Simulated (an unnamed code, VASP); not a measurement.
# One calculation of CO, two programs

The input INCAR:

```
PREC = Accurate
ENCUT = 520
EDIFF = 1E-7
ISMEAR = 0
SIGMA = 0.05
LREAL = Auto
LASPH = True
NELM = 80
ALGO = Normal
ISIF = 2
LWAVE = False
LCHARG = False
GGA = PS
NBANDS = 54
```

Contents of KPOINTS:

```
Automatic mesh
0
Gamma
  4 4 2
```

File POSCAR:

```
CO
1.0
    0.0000000000     -5.9526445718      0.0000000000
    0.0000000000      0.0000000000     -5.9526445718
   11.9052891436     -1.4881611429      1.4881611429
C O
8 8
Direct
    0.0085202326      0.0621824032      0.1073243410
   -0.1164797674      0.1871824032      0.6073243410
    0.7414797674      0.7585202326      0.8926756590
    0.8664797674      0.6335202326      0.3926756590
    0.2503175968      1.1789797674      0.8573243410
    0.3753175968      1.0539797674      0.3573243410
    0.3746824032      0.6253175968      0.6426756590
    0.4996824032      0.5003175968      0.1426756590
    0.7599242542      1.0910521976      0.6622558870
    0.8849242542      0.9660521976      0.1622558870
   -0.1349242542      0.6349242542      0.8377441130
   -0.0099242541      0.5099242542      0.3377441130
    0.3464478024      0.3025757458      0.9122558870
    0.4714478024      0.1775757459      0.4122558870
    0.4035521976      0.5964478024      0.0877441130
    0.2785521976      0.7214478024      0.5877441130
```

Input for the unnamed code:

```yaml
crystal:
  lattice:
    - [0.0, -5.9526445718, 0.0]
    - [0.0, 0.0, -5.9526445718]
    - [11.9052891436, -1.4881611429, 1.4881611429]
  atoms:
    - { symbol: C, position: [0.0085202326, 0.0621824032, 0.107324341] }
    - { symbol: C, position: [-0.1164797674, 0.1871824032, 0.607324341] }
    - { symbol: C, position: [0.7414797674, 0.7585202326, 0.892675659] }
    - { symbol: C, position: [0.8664797674, 0.6335202326, 0.392675659] }
    - { symbol: C, position: [0.2503175968, 1.1789797674, 0.857324341] }
    - { symbol: C, position: [0.3753175968, 1.0539797674, 0.357324341] }
    - { symbol: C, position: [0.3746824032, 0.6253175968, 0.642675659] }
    - { symbol: C, position: [0.4996824032, 0.5003175968, 0.142675659] }
    - { symbol: O, position: [0.7599242542, 1.0910521976, 0.662255887] }
    - { symbol: O, position: [0.8849242542, 0.9660521976, 0.162255887] }
    - { symbol: O, position: [-0.1349242542, 0.6349242542, 0.837744113] }
    - { symbol: O, position: [-0.0099242541, 0.5099242542, 0.337744113] }
    - { symbol: O, position: [0.3464478024, 0.3025757458, 0.912255887] }
    - { symbol: O, position: [0.4714478024, 0.1775757459, 0.412255887] }
    - { symbol: O, position: [0.4035521976, 0.5964478024, 0.087744113] }
    - { symbol: O, position: [0.2785521976, 0.7214478024, 0.587744113] }
basis:
  ecutwfc: 420
kpoints:
  mp_grid: { grid: [4, 4, 2] }
hamiltonian:
  xc: pbesol
scf:
  occupations: { method: gaussian, width: 0.05 }
output:
  forces: true
  stress: true
  eigenvalues: true
```

Alike in both runs: task single point; functional PBEsol; k mesh 4 × 4 × 2; occupations gaussian, width 0.05 eV; no spin polarisation.

|  | VASP | unnamed code |
| --- | --- | --- |
| version | VASP 6.6.1 | unnamed code |
| potentials or method | VASP PAW PBE potentials, release 64 (C, O) | scalar-relativistic, plane waves, PAW |
| plane-wave cutoff (eV) | 520 | 420 |
| valence electrons in the cell | 80 | 80 |

|  | VASP | unnamed code | unnamed code less VASP |
| --- | --- | --- | --- |
| gap on the k mesh at the Fermi level (eV) | 6.01 | 6.01 | +0.003 |
| least direct gap on the mesh (eV) | 6.01 | 6.01 | +0.003 |
| pressure (GPa) | 1.3 | 0.2 | -1.06 |
| traceless stress, the component that is largest in VASP (GPa) | 0.15 | 0.15 | 0.000 |
| rms of the force components (eV/Å) | 0.584 | 0.067 | -0.5177 |

VASP's potentials were made for PBE, not for PBEsol. Atom by atom the forces differ by 0.599 eV/Å (rms over components). One of these differences is far larger than is usual between the two programs; its cause wasn't traced. The functional is the same, so the differences come from potentials, cutoffs and numerics.

Noted on VASP's run: the standard files for N, O and F lose accuracy on very short bonds.

How long it took:

|  | unnamed code | VASP |
| --- | --- | --- |
| wall time | 18 s | not given |
| run on | 2 threads | 1 core |
| processor | Arm Neoverse V2 | Intel Xeon 8259CL |
| launch command | `dft run input.yaml --threads 2 --pin off --max-ram 5120MiB --backend cpu --events-out ev --progress --plain --runs-dir out` | `mpirun -np 1 vasp_std > vasp.out` |

Each time is that of a single run on a shared host, so it is rough. A run may also have computed things that aren't shown. The unnamed code was a development build.
